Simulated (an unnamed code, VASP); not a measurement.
One calculation of Ta5O, two programs

```
CELL_PARAMETERS angstrom
0.00000 3.83912 3.83912
3.83912 0.00000 3.83912
3.83912 3.83912 0.00000
ATOMIC_POSITIONS crystal
Ta 0.25000 0.25000 0.25000
Ta 0.62248 0.62248 0.62248
Ta 0.13256 0.62248 0.62248
Ta 0.62248 0.62248 0.13256
Ta 0.62248 0.13256 0.62248
O 0.00000 0.00000 0.00000
```

Change from the starting cell: species swapped into the CaAu5 type (F-43m, No. 216).

Alike in both runs: task relaxation of cell and atoms; functional PBE; k mesh 8 × 8 × 8; occupations gaussian, width 0.1 eV; no spin polarisation.

|  | VASP | unnamed code |
| --- | --- | --- |
| version | VASP 6.6.1 | unnamed code |
| potentials or method | VASP PAW PBE potentials, release 64 (Ta_pv, O) | scalar-relativistic, plane waves, PAW |
| plane-wave cutoff (eV) | 600 | 420 |
| valence electrons in the cell | 61 | 71 |

|  | VASP | unnamed code | unnamed code less VASP |
| --- | --- | --- | --- |
| gap on the k mesh at the Fermi level, each at its own relaxed structure (eV) | none | none | - |
| relaxed volume (Å³/atom) | 18.80 | 18.79 | -0.010 |
| relaxed length of the cell vector where the two differ most in proportion (Å) | 5.423 | 5.422 | -0.0009 |

A gap of «none» marks a metal or a gap that the smearing closes. VASP's potentials hold 61 valence electrons a cell and the unnamed code's 71, so a difference there can come from the potentials and not from the codes.

Neither program's run includes spin-orbit coupling.

Cost of the runs:

|  | VASP | unnamed code |
| --- | --- | --- |
| wall time | not given | 120 s |
| run on | 1 core | 1 thread |
| processor | Intel Xeon 6975P-C (Granite Rapids) | AMD EPYC (Zen 3) |
| launch command | `mpirun -np 1 vasp_std > vasp.out` | `dft run input.yaml --threads 1 --pin off --max-ram 2560MiB --backend cpu --events-out ev --progress --plain --runs-dir out` |

Each run was timed once on a shared host, so it is rough. The unnamed code's time covers its whole relaxation, of 4 steps. The unnamed code was a development build.
